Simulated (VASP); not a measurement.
Crystal: Zn3O.

```
CELL_PARAMETERS angstrom
2.47462 -4.33449 0.00000
2.47462 4.33449 0.00000
-1.60735 0.00000 4.67072
ATOMIC_POSITIONS crystal
Zn 0.23090 0.23090 0.24620
Zn 0.76910 0.76910 0.75380
Zn 0.57880 0.92800 0.24210
Zn 0.07200 0.42120 0.75790
Zn 0.42120 0.07200 0.75790
Zn 0.92800 0.57880 0.24210
O 0.83340 0.16660 0.00000
O 0.16660 0.83340 0.00000
```

The cell was generated, and may not be a known phase.

```yaml
Program: VASP 6.6.1
Task: relaxation of cell and atoms
Functional: PBE
Potentials_or_basis: VASP PAW PBE potentials, release 64 (Zn, O)
Cutoff: 600 eV
k_mesh: 4 × 4 × 4
Occupations: gaussian, width 0.2 eV
Spin: no spin polarisation
```

At the start: pressure 24.1 GPa; volume 12.52 Å³/atom.

Where does the relaxation end?

Over 19 steps the energy falls by 358.1 meV/atom and the volume is 13.39 Å³/atom (+6.9 %); space group C2/m (No. 12, to 0.1 Å) before and after.

Step by step:
| step | energy change (eV) | largest force (eV/Å) | pressure (GPa) | volume (Å³) |
| --- | --- | --- | --- | --- |
| 1 | 0.0000 | 3.7995 | 24.08 | 100.20 |
| 2 | -1.9153 | 0.1390 | -10.47 | 130.05 |
| 3 | -2.3489 | 0.7055 | -4.27 | 119.02 |
| 4 | -2.3493 | 0.7434 | -3.96 | 118.62 |
| 5 | -2.5977 | 0.5630 | -2.64 | 114.06 |
| 6 | -2.7753 | 0.2785 | 1.70 | 105.99 |
| 7 | -2.7792 | 0.2856 | 0.91 | 107.18 |
| 8 | -2.7795 | 0.2810 | 1.02 | 106.95 |
| 9 | -2.7971 | 0.2273 | -0.38 | 107.90 |
| 10 | -2.7974 | 0.2356 | -0.57 | 108.04 |
| 11 | -2.8092 | 0.2156 | -0.33 | 107.49 |
| 12 | -2.8214 | 0.1887 | 0.44 | 106.22 |
| 13 | -2.8317 | 0.1335 | -0.08 | 106.81 |
| 14 | -2.8401 | 0.1348 | -0.89 | 107.89 |
| 15 | -2.8470 | 0.1339 | -0.46 | 107.45 |
| 16 | -2.8538 | 0.1600 | 0.80 | 106.26 |
| 17 | -2.8579 | 0.1409 | 0.78 | 106.33 |
| 18 | -2.8610 | 0.1047 | 0.72 | 106.45 |
| 19 | -2.8646 | 0.0628 | 0.13 | 107.08 |

Final structure:
```yaml
crystal:
  lattice:
    - [2.46956, -4.46168, -0.03361]
    - [2.46956, 4.46168, -0.03361]
    - [-1.66955, 0.00000, 4.88189]
  atoms:
    - { symbol: Zn, position: [0.29381, 0.29381, 0.24649] }
    - { symbol: Zn, position: [0.70619, 0.70619, 0.75351] }
    - { symbol: Zn, position: [0.60036, 0.92086, 0.29302] }
    - { symbol: Zn, position: [0.07914, 0.39964, 0.70698] }
    - { symbol: Zn, position: [0.39964, 0.07914, 0.70698] }
    - { symbol: Zn, position: [0.92086, 0.60036, 0.29302] }
    - { symbol: O, position: [0.83948, 0.16052, 0.00000] }
    - { symbol: O, position: [0.16052, 0.83948, 0.00000] }
```

Caveat: the k points lie up to 0.38 Å⁻¹ apart in the final cell, too coarse for converged energies and pressures of a metal; the relaxation stopped at a loose force limit of 0.08 eV/Å, so its end isn't a converged minimum.

Time and hardware: the PBE cell relaxation behind this (8 atoms in its input) needed 56 min of wall time on one MPI rank of virtual AMD Turin. Command: `mpirun -np 1 vasp_std > vasp.out`. The host was shared with other jobs, which can slow a run.
